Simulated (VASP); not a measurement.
Here is a VASP 6.6.1 calculation.

INCAR

```
ALGO = Normal
EDIFF = 1E-7
ENCUT = 520
GGA = PS
ISIF = 2
ISMEAR = 1
LASPH = T
LCHARG = F
LREAL = F
LWAVE = F
NBANDS = 18
NELM = 100
PREC = Accurate
SIGMA = 0.01
```

File KPOINTS:

```
k-points
0
Gamma
  3 3 3
```

File POSCAR:

```
CaHg
1.0
    3.7546550000      0.0000000000      0.0000000000
    0.0000000000      3.7546550000      0.0000000000
    0.0000000000      0.0000000000      3.7546550000
Ca Hg
1 1
Direct
   -0.0058045638      0.0136181668     -0.0315960919
    0.5011597624      0.4972791153      0.5063128716
```

Potentials or basis: VASP PAW PBE potentials, release 64 (Ca_sv, Hg).

Run with:

```console
$ cat potpaw_PBE.64/Ca_sv/POTCAR potpaw_PBE.64/Hg/POTCAR > POTCAR
$ mpirun -np 1 vasp_std > vasp.out
```

Task: Predict the largest force.

Result: 0.259 eV/Å.

Task: What does it give for the pressure?

Result: 0.7 GPa.

Stress tensor (GPa, compression positive):
```
 0.23 -0.04  0.20
-0.04  0.71 -0.38
 0.20 -0.38  1.02
```

Caveat: the k points lie up to 0.56 Å⁻¹ apart; the PAW data sets were made with another functional, which shifts forces and pressure a little.

Cost: the PBEsol single point behind this (2 atoms in its input) took 19 s (wall time) on one MPI rank of Intel Xeon Platinum 8375C (Ice Lake). The host was shared with other jobs.
